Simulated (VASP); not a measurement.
Crystal: AlAs.

```
As Al
1.0
     0.00000    2.81140    2.81140
     2.81140    0.00000    2.81140
     2.81140    2.81140    0.00000
As Al
1 1
Direct
  0.75000 0.75000 0.75000
  0.00000 0.00000 0.00000
```

Base run:

```yaml
Program: VASP 6.6.1
Functional: PBE exchange alone
Potentials_or_basis: VASP PAW PBE potentials, release 64 (As, Al)
Cutoff: 500 eV
k_mesh: 8 × 8 × 8
Occupations: fermi-dirac, width 0.05 eV
Spin: no spin polarisation
```

Its results: band gap on the k mesh 1.64 eV, indirect (least direct gap 2.34 eV); pressure 12.6 GPa.

Problem. The run is repeated on the same cell with these changes: functional from PBE exchange alone to BLYP. What comes out?

Solution. Band gap on the k mesh 1.66 eV, indirect (least direct gap 2.28 eV); pressure 7.1 GPa.

Caveats: the PAW data sets were made with another functional, which shifts forces and pressure a little (some runs).

A k mesh can miss the band edges.

Run times: of two timed runs behind this (inputs of 2 atoms), the shorter needed 18 s of wall time and the longer 31 s, on one MPI rank of AMD EPYC 7R13 or Intel Xeon Platinum 8488C (Sapphire Rapids). Of these: BLYP single point, 18 s. The hosts were shared, so the times are rough.
